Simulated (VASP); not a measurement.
The system is Pt3Rh.

```
Rh Pt
1.0
     3.90987    0.00000    0.00000
     0.00000    3.90987    0.00000
     0.00000    0.00000    3.90987
Rh Pt
1 3
Direct
  0.50000 0.50000 0.50000
  0.50000 0.00000 0.00000
  0.00000 0.50000 0.00000
  0.00000 0.00000 0.50000
```

Base run:

* Program: VASP 6.6.1
* Functional: PBEsol
* Potentials or basis: VASP PAW PBE potentials, release 64 (Rh_pv, Pt)
* Cutoff: 500 eV
* k mesh: 7 × 7 × 7
* Occupations: gaussian, width 0.15 eV
* Spin: no spin polarisation

Its results: band gap on the k mesh zero (an odd number of electrons rules out a gap without spin polarisation); pressure -5.8 GPa.

**Question.** The run is repeated on the same cell with these changes: functional from PBEsol to BLYP. What comes out?

**Answer.** Band gap on the k mesh zero (an odd number of electrons rules out a gap without spin polarisation); pressure 21.0 GPa.

BLYP binds less tightly than PBEsol, so the same cell stands under more pressure.

Caveats: the PAW data sets were made with another functional, which shifts forces and pressure a little; spin-orbit coupling is left out, which moves the levels of the heavy elements; the cell stands under tension (at least some runs); the cell stands under pressure (at least some runs).

Wall time of the runs with 4 atoms in the input: PBEsol single point, 44 s; BLYP single point, 75 s. They ran on one MPI rank of AMD EPYC 7R43 (Zen 3). Launch command: `mpirun -np 1 vasp_std > vasp.out`. The times give a sense of scale, and aren't a controlled comparison. The hosts were shared with other jobs, which can slow a run.
